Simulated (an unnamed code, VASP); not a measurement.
# ScCd2: VASP beside the unnamed code

```
Sc Cd
1.0
     7.92903    0.00000    0.00000
     0.00000    7.92903    0.00000
     0.00000    0.00000    2.94564
Sc Cd
2 4
Cartesian
  0.0000 0.0000 0.0000
  3.9645 3.9645 1.4728
  2.0915 2.0915 0.0000
  1.8730 6.0560 1.4728
  5.8375 5.8375 0.0000
  6.0560 1.8730 1.4728
```

Alike in both runs: functional PBE; k mesh 6 × 6 × 10; occupations gaussian, width 0.1 eV; no spin polarisation.

The unnamed code relaxed the structure, and its values are those at the end. VASP's run is a single point on that final structure, the one shown.

|  | VASP | unnamed code |
| --- | --- | --- |
| version | VASP 6.6.1 | unnamed code |
| potentials or method | VASP PAW PBE potentials, release 64 (Sc_sv, Cd) | scalar-relativistic, plane waves, PAW |
| plane-wave cutoff (eV) | 520 | 420 |
| valence electrons in the cell | 70 | 102 |

```tsv
	VASP	unnamed code	unnamed code less VASP
gap on the k mesh at the Fermi level (eV)	none	none	-
pressure (GPa)	0.1	0.0	-0.13
```

A gap of «none» marks a metal or a gap that the smearing closes. With one functional, cell and mesh, what is left measures potentials, basis and numerics. VASP's potentials hold 70 valence electrons a cell and the unnamed code's 102, so a difference there can come from the potentials and not from the codes.

Time and hardware:

- unnamed code: 15 min of wall time on 1 thread of an Intel Xeon Platinum 8259CL (Skylake/Cascade Lake), started by `dft run input.yaml --threads 1 --pin off --max-ram 2560MiB --backend cpu --events-out ev --progress --plain --runs-dir out`.

Each run was timed once on a shared host, so it is rough. The unnamed code's time covers its whole relaxation, of 17 steps. The unnamed code was a development build.
